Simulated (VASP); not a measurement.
Wanted: the native input for a VASP 6.6.1 run.

* Task: single point
* Functional: r2SCAN
* Potentials or basis: VASP PAW PBE potentials, release 64 (Os)
* Cutoff: 520 eV
* k mesh: 18 × 18 × 18
* Occupations: gaussian, width 0.1 eV
* Spin: no spin polarisation
* Dipole correction: no
* Further INCAR settings: ALGO = Normal; EDIFF = 1e-07; NBANDS = 10

Os:

```
Os
1.0
     0.00000    1.91592    1.91592
     1.91592    0.00000    1.91592
     1.91592    1.91592    0.00000
Os
1
Direct
  0.00000 0.00000 0.00000
```

This isn't the form of Os at room conditions, which is hcp.

The input as run:

POSCAR

```
Os
1.0
    0.0000000000      1.9159202752      1.9159202752
    1.9159202752      0.0000000000      1.9159202752
    1.9159202752      1.9159202752      0.0000000000
Os
1
Direct
    0.0000000000      0.0000000000      0.0000000000
```

INCAR.step1

```
ALGO = Normal
EDIFF = 1E-4
ENCUT = 520
GGA = PE
ISMEAR = 0
LASPH = True
LCHARG = False
LREAL = False
LWAVE = True
NBANDS = 10
NELM = 60
PREC = Accurate
SIGMA = 0.1
```

INCAR.step2

```
ALGO = Normal
EDIFF = 1E-7
ENCUT = 520
ISIF = 2
ISMEAR = 0
ISTART = 1
LASPH = True
LCHARG = False
LMIXTAU = True
LREAL = False
LWAVE = False
METAGGA = R2SCAN
NBANDS = 10
NELM = 60
PREC = Accurate
SIGMA = 0.1
```

KPOINTS

```
k-points
0
Gamma
  18 18 18
```

Potentials or basis: VASP PAW PBE potentials, release 64 (Os).

Run with:

```console
$ cat potpaw_PBE.64/Os/POTCAR > POTCAR
$ cp INCAR.step1 INCAR
$ mpirun -np 1 vasp_std > vasp.out
$ cp INCAR.step2 INCAR
$ mpirun -np 1 vasp_std > vasp.out
```

Results of the run:

| Quantity | Value |
| --- | --- |
| Pressure | 1.0 GPa |
| Band gap on the k mesh | zero (bands 4 and 5 overlap by 3.93 eV) |

Caveat: the PAW data sets were made with another functional, which shifts forces and pressure a little; spin-orbit coupling is left out, which moves the levels of the heavy elements.

It took 55 s on 1 thread of Intel(R) Xeon(R) 6975P-C (Granite Rapids) (shared host), peak memory 0.14 GiB.
